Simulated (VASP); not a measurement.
# SnO2 in VASP: further runs

The runs below take SnO2 through single point, with PBE.

Program: VASP 6.6.1. These are calculated values, not measurements. Logs are shortened: lines on timing, memory, paths and dates and some standing lists are left out, and cuts for length are marked.

**1. The cell of the first run**

The cell holds a slab with vacuum, 3 atoms: a = 3.062 Å, b = 3.062 Å, c = 28.886 Å, α = 90.00°, β = 90.00°, γ = 120.00°.

**2. Single point, PBE**

INCAR

```
PREC = Accurate
ENCUT = 520
EDIFF = 1E-6
ISMEAR = 0
SIGMA = 0.01
LREAL = F
LASPH = T
NELM = 120
ALGO = Normal
ISIF = 2
LWAVE = F
LCHARG = F
LDIPOL = T
IDIPOL = 3
DIPOL = 0.5 0.5 0.312
GGA = PE
NBANDS = 20
GGA_COMPAT = F
NELMDL = -8
```

KPOINTS

```
regular mesh
0
Gamma
  2 2 1
```

POSCAR

```
SnO2
1.0
    3.0620983143      0.0000000000      0.0000000000
   -1.5310491572      2.6518549290      0.0000000000
    0.0000000000      0.0000000000     28.8864204808
Sn O
1 2
Direct
    0.3333333333      0.6666666667      0.3115650832
    0.6666666667      0.3333333333      0.3533667837
    0.6666666667      0.3333333333      0.2697633827
```

Potentials or basis: VASP PAW PBE potentials, release 64 (Sn_d, O).

Command:

```sh
$ cat potpaw_PBE.64/Sn_d/POTCAR potpaw_PBE.64/O/POTCAR > POTCAR
$ mpirun -np 1 vasp_std > vasp.out
```

OUTCAR:

```text
PREC = Accurate
   ENCUT = 520
   EDIFF = 1E-6
   ISMEAR = 0
   LREAL = F
   LASPH = T
   NELM = 120
   ISIF = 2
   GGA = PE
   NELMDL = -8

 ion  position               nearest neighbor table
   1  0.333  0.667  0.312-   2 2.14   3 2.14   2 2.14   3 2.14   2 2.14   3 2.14
   2  0.667  0.333  0.353-   1 2.14   1 2.14   1 2.14
   3  0.667  0.333  0.270-   1 2.14   1 2.14   1 2.14

  LATTYP: Found a hexagonal cell.
 ALAT       =     3.0620983143
 C/A-ratio  =     9.4335378932

  Lattice vectors:

 A1 = (   3.0620983143,   0.0000000000,   0.0000000000)
 A2 = (  -1.5310491572,   2.6518549290,   0.0000000000)
 A3 = (   0.0000000000,   0.0000000000,  28.8864204808)

Analysis of symmetry for initial positions (statically):
=====================================================================
 Subroutine PRICEL returns:
 Original cell was already a primitive cell.

 Routine SETGRP: Setting up the symmetry group for a
 hexagonal supercell.

 Subroutine GETGRP returns: Found 12 space group operations
 (whereof  6 operations were pure point group operations)
 out of a pool of 24 trial point group operations.

The static configuration has the point symmetry C_3v.
 The point group associated with its full space group is D_3h.

Analysis of symmetry for dynamics (positions and initial velocities):
=====================================================================
 Subroutine PRICEL returns:
 Original cell was already a primitive cell.

 Routine SETGRP: Setting up the symmetry group for a
 hexagonal supercell.

 Subroutine GETGRP returns: Found 12 space group operations
 (whereof  6 operations were pure point group operations)
 out of a pool of 24 trial point group operations.

The dynamic configuration has the point symmetry C_3v.
 The point group associated with its full space group is D_3h.

 Subroutine INISYM returns: Found 12 space group operations
 (whereof  6 operations are pure point group operations),
 and found     1 'primitive' translations

----------------------------------------------------------------------------------------

                                     Primitive cell

  volume of cell :     234.5647

  direct lattice vectors                    reciprocal lattice vectors
     3.062098314  0.000000000  0.000000000     0.326573446  0.188547267  0.000000000
    -1.531049157  2.651854929  0.000000000     0.000000000  0.377094534  0.000000000
     0.000000000  0.000000000 28.886420481     0.000000000  0.000000000  0.034618343
[... 75 lines left out ...]
   NUPDOWN=      -1.0000    fix difference up-down
   EMIN   =  10.00;   EMAX   =-10.00  energy-range for DOS
   EFERMI =   0.00;   METHOD = LEGACY
   ISMEAR =     0;   SIGMA  =   0.01  broadening in eV -4-tet -1-fermi 0-gaus
   EFERMI_NEDOS =   21; number of points for ismear=-14 and -15
   IALGO  =     38    algorithm
   IMIX   =      4    mixing-type and parameters
     AMIX     =   0.40;   BMIX     =  1.00
     AMIX_MAG =   1.60;   BMIX_MAG =  1.00
  volume/ion in A,a.u.               =      78.19       527.64
  Fermi-wavevector in a.u.,A,eV,Ry     =   0.786403  1.486086  8.414243  0.618429
  Thomas-Fermi vector in A             =   1.890934
   LORBIT       =      0    0 simple, 1 ext, 2 COOP (PROOUT), +10 PAW based schemes
   GGA     = PE    functional components
   LHFCALC =     F    Hartree Fock is set to
   AEXX    =    0.0000 exact exchange contribution
   IVDW    =     0    specifies the selected vdW correction
   LEPSILON=     F    determine dielectric tensor
   LRPA    =     F    only Hartree local field effects (RPA)
 non-spin polarized calculation
 Gauss-broadening in eV      SIGMA  =   0.01
  energy-cutoff  :      520.00
  volume of cell :      234.56
 maximum number of plane-waves:      6335
 NGX is ok and might be reduce to    24
   NGX = 11   NGY = 11   NGZ =107

 dipolmoment           0.000000      0.000000      0.000002 electrons x Angstroem

 number of electron      26.0000001 magnetization

 dipolmoment           0.000000      0.000000     -0.000001 electrons x Angstroem

 Free energy of the ion-electron system (eV)
  ---------------------------------------------------
  ext. energy  EPLUGINS =         0.00000000
  ---------------------------------------------------
  free energy    TOTEN  =       -15.54325537 eV

  energy without entropy =      -15.54325537  energy(sigma->0) =      -15.54325537

 E-fermi :  -5.8090     XC(G=0):  -2.1196

 val. band max:       -5.9079582163   @ k =   0.5000   0.0000   0.0000
 cond. band min:      -5.3286712697   @ k =   0.0000   0.0000   0.0000
 fundamental gap:      0.5792869466
 Fermi energy:        -5.8090100702

 k-point     1 :       0.0000    0.0000    0.0000
  band No.  band energies     occupation
      1     -26.9626      2.00000
      2     -26.9626      2.00000
      3     -26.9433      2.00000
      4     -26.6323      2.00000
      5     -26.6323      2.00000
      6     -24.6835      2.00000
[... 12 lines left out ...]
     19       2.7169      0.00000
     20       3.1064      0.00000

 k-point     2 :       0.5000    0.0000    0.0000
  band No.  band energies     occupation
      1     -27.3939      2.00000
      2     -27.2192      2.00000
      3     -26.7004      2.00000
      4     -26.5872      2.00000
      5     -26.5828      2.00000
      6     -22.9768      2.00000
[... 12 lines left out ...]
     19       6.3127      0.00000
     20       7.1097      0.00000

------------------------ aborting loop because EDIFF is reached ----------------------------------------

 vacuum level on the upper side and lower side of the slab       (xc-potential included)        -0.080        -0.079

  FORCE on cell =-STRESS in cart. coord.  units (eV):
  Direction    XX          YY          ZZ          XY          YZ          ZX
  --------------------------------------------------------------------------------------
  -------------------------------------------------------------------------------------
  Total        3.1844665      3.1844665      2.4515213     -0.0000000      0.0000000      0.0000000
  in kB       21.7512712     21.7512712     16.7449414     -0.0000000      0.0000000      0.0000000
  external PRESSURE =      20.0824946 kB  Pullay stress =       0.0000000 kB

 VOLUME and BASIS-vectors are now :
 -----------------------------------------------------------------------------
  energy-cutoff  :      520.00
  volume of cell :      234.56
      direct lattice vectors                 reciprocal lattice vectors
     3.062098314  0.000000000  0.000000000     0.326573446  0.188547267  0.000000000
    -1.531049157  2.651854929  0.000000000     0.000000000  0.377094534  0.000000000
     0.000000000  0.000000000 28.886420481     0.000000000  0.000000000  0.034618343

 POSITION                                       TOTAL-FORCE (eV/Angst)
 -----------------------------------------------------------------------------------
     -0.00000      1.76790      9.00000         0.000000      0.000000     -0.000000
      1.53105      0.88395     10.20750         0.000000     -0.000000      1.038101
      1.53105      0.88395      7.79250        -0.000000      0.000000     -1.038101
 -----------------------------------------------------------------------------------
    total drift:                               -0.000001      0.000000     -0.000012

  FREE ENERGIE OF THE ION-ELECTRON SYSTEM (eV)
  ---------------------------------------------------
  free  energy   TOTEN  =       -15.5432553676 eV

  energy  without entropy=      -15.5432553676  energy(sigma->0) =      -15.54325537

 vacuum level on the upper side and lower side of the slab         2.125         2.125
```

It took 18 s on 1 thread of Intel Xeon Platinum 8375C at 2.90GHz (Ice Lake), shared host; peak memory 0.32 GiB.

Results:

- Free energy: -15.5433 eV
- Largest force: 1.038 eV/Å
- Band gap on the k mesh: 0.58 eV (least direct gap 1.25 eV)

Forces on the atoms (eV/Å):
```
Sn   0.000  0.000  0.000
O    0.000  0.000  1.038
O    0.000  0.000 -1.038
```

Caveat: the k points lie up to 1.18 Å⁻¹ apart, too coarse for converged energies, forces and pressures; semilocal functionals underestimate gaps, and a narrow one can read as zero; spin-orbit coupling is left out, which moves the levels of the heavy elements.

**3. Single point, PBE**

INCAR

```
  PREC = Accurate
  ENCUT = 520
  EDIFF = 1E-6
  ISMEAR = 0
  SIGMA = 0.01
  LREAL = False
  LASPH = True
  NELM = 120
  ALGO = Normal
  ISIF = 2
  LWAVE = False
  LCHARG = False
  LDIPOL = True
  IDIPOL = 3
  DIPOL = 0.5 0.5 0.312
  GGA = PE
  NBANDS = 20
  GGA_COMPAT = False
  NELMDL = -8
```

KPOINTS

```
regular mesh
0
Gamma
  3 3 1
```

POSCAR is that of step 2.

Potentials or basis: VASP PAW PBE potentials, release 64 (Sn_d, O).

Command:

```sh
$ cat potpaw_PBE.64/Sn_d/POTCAR potpaw_PBE.64/O/POTCAR > POTCAR
$ mpirun -np 1 vasp_std > vasp.out
```

OUTCAR:

```text
PREC = Accurate
   ENCUT = 520
   EDIFF = 1E-6
   ISMEAR = 0
   LREAL = False
   LASPH = True
   NELM = 120
   ISIF = 2
   GGA = PE
   NELMDL = -8

 ion  position               nearest neighbor table
   1  0.333  0.667  0.312-   2 2.14   3 2.14   2 2.14   3 2.14   2 2.14   3 2.14
   2  0.667  0.333  0.353-   1 2.14   1 2.14   1 2.14
   3  0.667  0.333  0.270-   1 2.14   1 2.14   1 2.14

  LATTYP: Found a hexagonal cell.
 ALAT       =     3.0620983143
 C/A-ratio  =     9.4335378932

  Lattice vectors:

 A1 = (   3.0620983143,   0.0000000000,   0.0000000000)
 A2 = (  -1.5310491572,   2.6518549290,   0.0000000000)
 A3 = (   0.0000000000,   0.0000000000,  28.8864204808)

Analysis of symmetry for initial positions (statically):
=====================================================================
 Subroutine PRICEL returns:
 Original cell was already a primitive cell.

 Routine SETGRP: Setting up the symmetry group for a
 hexagonal supercell.

 Subroutine GETGRP returns: Found 12 space group operations
 (whereof  6 operations were pure point group operations)
 out of a pool of 24 trial point group operations.

The static configuration has the point symmetry C_3v.
 The point group associated with its full space group is D_3h.

[... 152 lines left out ...]

 k-point     1 :       0.0000    0.0000    0.0000
  band No.  band energies     occupation
      1     -26.9860      2.00000
      2     -26.9860      2.00000
      3     -26.9467      2.00000
      4     -26.6357      2.00000
      5     -26.6357      2.00000
      6     -24.9194      2.00000
[... 58 lines left out ...]
     19       6.9727      0.00000
     20       7.4594      0.00000

------------------------ aborting loop because EDIFF is reached ----------------------------------------

 vacuum level on the upper side and lower side of the slab       (xc-potential included)        -0.126        -0.125

  FORCE on cell =-STRESS in cart. coord.  units (eV):
  Direction    XX          YY          ZZ          XY          YZ          ZX
  --------------------------------------------------------------------------------------
  -------------------------------------------------------------------------------------
  Total        2.0178924      2.0178924      1.8773074     -0.0000000      0.0000000     -0.0000000
  in kB       13.7830700     13.7830700     12.8228143     -0.0000000      0.0000000     -0.0000000
  external PRESSURE =      13.4629848 kB  Pullay stress =       0.0000000 kB

 VOLUME and BASIS-vectors are now :
 -----------------------------------------------------------------------------
  energy-cutoff  :      520.00
  volume of cell :      234.56
      direct lattice vectors                 reciprocal lattice vectors
     3.062098314  0.000000000  0.000000000     0.326573446  0.188547267  0.000000000
    -1.531049157  2.651854929  0.000000000     0.000000000  0.377094534  0.000000000
     0.000000000  0.000000000 28.886420481     0.000000000  0.000000000  0.034618343

 POSITION                                       TOTAL-FORCE (eV/Angst)
 -----------------------------------------------------------------------------------
     -0.00000      1.76790      9.00000        -0.000000     -0.000000      0.000000
      1.53105      0.88395     10.20750         0.000000      0.000000      0.800235
      1.53105      0.88395      7.79250         0.000000      0.000000     -0.800235
 -----------------------------------------------------------------------------------
    total drift:                               -0.000001      0.000000     -0.000036

  FREE ENERGIE OF THE ION-ELECTRON SYSTEM (eV)
  ---------------------------------------------------
  free  energy   TOTEN  =       -16.5056582958 eV

  energy  without entropy=      -16.5056582958  energy(sigma->0) =      -16.50565830

 vacuum level on the upper side and lower side of the slab         2.103         2.103
```

OSZICAR:

```text
N       E                     dE             d eps       ncg     rms          rms(c)
DAV:   1     0.230068598989E+03    0.23007E+03   -0.12062E+04   144   0.107E+03
DAV:   2     0.100365329029E+02   -0.22003E+03   -0.21310E+03   176   0.258E+02
DAV:   3    -0.187167172014E+02   -0.28753E+02   -0.28664E+02   140   0.116E+02
[... 14 lines left out ...]
DAV:  18    -0.165056249285E+02   -0.12515E-04   -0.76709E-07   116   0.103E-02    0.293E-03
DAV:  19    -0.165056517792E+02   -0.26851E-04   -0.29765E-06   124   0.142E-02    0.725E-04
DAV:  20    -0.165056558470E+02   -0.40678E-05   -0.25732E-07   116   0.369E-03    0.795E-04
DAV:  21    -0.165056577508E+02   -0.19039E-05   -0.77005E-08   108   0.187E-03    0.180E-04
DAV:  22    -0.165056582958E+02   -0.54500E-06   -0.21729E-08   108   0.147E-03
   1 F= -.16505658E+02 E0= -.16505658E+02  d E =-.713643E-16
```

stdout:

```text
POSCAR found type information on POSCAR SnO
 POSCAR found :  2 types and       3 ions
 scaLAPACK will be used
 LDA part: xc-table for (Slater+PW92), standard interpolation
 POSCAR, INCAR and KPOINTS ok, starting setup
 FFT: planning ... GRIDC
 FFT: planning ... GRID_SOFT
 FFT: planning ... GRID
 WAVECAR not read
 entering main loop
```

It took 21 s on 1 thread of Intel Xeon Platinum 8375C at 2.90GHz (Ice Lake), shared host; peak memory 0.32 GiB.

Results:

```
Free energy            : -16.5057 eV
Largest force          : 0.800 eV/Å
Band gap on the k mesh : 0.60 eV (least direct gap 1.33 eV)
```

Forces in eV/Å, atoms in the order of the input:
```
Sn   0.000  0.000  0.000
O    0.000  0.000  0.800
O    0.000  0.000 -0.800
```

Caveat: the k points lie up to 0.79 Å⁻¹ apart; semilocal functionals underestimate gaps, and a narrow one can read as zero; spin-orbit coupling is left out, which moves the levels of the heavy elements.

[end of part 1 of 2]
